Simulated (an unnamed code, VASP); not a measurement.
**Two plane-wave programs on Mn3Cu**

Contents of INCAR:

```
PREC     = Accurate       # precision mode
ENCUT    = 520            # plane-wave cutoff, eV
EDIFF    = 1E-6           # SCF threshold, eV
ISMEAR   = 0              # smearing method
SIGMA    = 0.1            # smearing width, eV
LREAL    = F              # projectors in reciprocal space
LASPH    = T              # aspherical terms in the spheres
NELM     = 150            # most SCF steps
ALGO     = Normal         # electronic algorithm
ISIF     = 2              # what is computed and relaxed
LWAVE    = F              # write WAVECAR
LCHARG   = T              # write CHGCAR
ISPIN    = 2              # spin polarisation
MAGMOM   = 4 4 4 -4 -4 -4 0 0 # initial moments
LORBIT   = 11             # projections on sites
LMAXMIX  = 4              # l up to which the mixer works
GGA      = PE             # functional
LVHAR    = T            
NBANDS   = 64             # bands
KPAR     = 4
```

The input KPOINTS:

```
Automatic mesh
0
Gamma
  12 12 6
```

File POSCAR:

```
Mn3Cu
1.0
    3.5343305873      0.0000000000      0.0000000000
    0.0000000000      3.5343305873      0.0000000000
    0.0000000000      0.0000000000      7.0686611746
Mn Cu
6 2
Direct
    1.0000000000      0.5000000000      0.2500000000
    0.5000000000      0.0000000000      0.2500000000
    0.5000000000      0.5000000000      1.0000000000
    1.0000000000      0.5000000000      0.7500000000
    0.5000000000      0.0000000000      0.7500000000
    0.5000000000      0.5000000000      0.5000000000
    1.0000000000      1.0000000000      0.0000000000
    1.0000000000      1.0000000000      0.5000000000
```

Input for the unnamed code:

```yaml
crystal:
  lattice:
    - [3.5343305851, 0.0, 0.0]
    - [0.0, 3.5343305851, 0.0]
    - [0.0, 0.0, 7.0686611701]
  atoms:
    - { symbol: Mn, position: [1.0, 0.5, 0.25], spin: 4.0 }
    - { symbol: Mn, position: [0.5, 1.0, 0.25], spin: 4.0 }
    - { symbol: Mn, position: [0.5, 0.5, 1.0], spin: 4.0 }
    - { symbol: Cu, position: [1.0, 0.0, 0.0] }
    - { symbol: Mn, position: [1.0, 0.5, 0.75], spin: -4.0 }
    - { symbol: Mn, position: [0.5, 1.0, 0.75], spin: -4.0 }
    - { symbol: Mn, position: [0.5, 0.5, 0.5], spin: -4.0 }
    - { symbol: Cu, position: [1.0, 0.0, 0.5] }
basis:
  ecutwfc: 420
kpoints:
  mp_grid: { grid: [12, 12, 6] }
hamiltonian:
  xc: pbe
scf:
  occupations: { method: gaussian, width: 0.1 }
  lower_state_search: "off"
output:
  forces: true
  stress: true
  eigenvalues: true
  populations: true
magnetization:
  spin_polarized: true
```

Alike in both runs: task single point; functional PBE; k mesh 12 × 12 × 6; occupations gaussian, width 0.1 eV; collinear spin.

|  | VASP | unnamed code |
| --- | --- | --- |
| version | VASP 6.6.1 | unnamed code |
| potentials or method | VASP PAW PBE potentials, release 64 (Mn_pv, Cu) | scalar-relativistic, plane waves, PAW |
| plane-wave cutoff (eV) | 520 | 420 |
| valence electrons in the cell | 100 | 128 |

The unnamed code gave:

* gap on the k mesh at the Fermi level (eV): none
* pressure (GPa): 3.6
* net moment per atom (μB): 0.00
* size of the moment on the site where the two differ most (μB): 1.57

Q: Which values does VASP return?

A: gap on the k mesh at the Fermi level (eV): none; pressure (GPa): 4.4; net moment per atom (μB): 0.00; size of the moment on the site where the two differ most (μB): 1.66.

Site moments also hang on the region over which each program counts them. A gap of «none» marks a metal or a gap that the smearing closes. With one functional, cell and mesh, what is left measures potentials, basis and numerics. VASP's potentials hold 100 valence electrons a cell and the unnamed code's 128, so a difference there can come from the potentials and not from the codes.

Time and hardware:

- unnamed code: 241 s of wall time on 1 thread of an Intel Xeon Platinum 8175M (Skylake/Cascade Lake), started by `dft run input.yaml --threads 1 --pin off --max-ram 2560MiB --backend cpu --events-out ev --progress --plain --runs-dir out`.

Each run was timed once on a host shared with other jobs, which can slow it. A time includes anything else that the run computed. The unnamed code was a development build. These times show the scale of the cost.
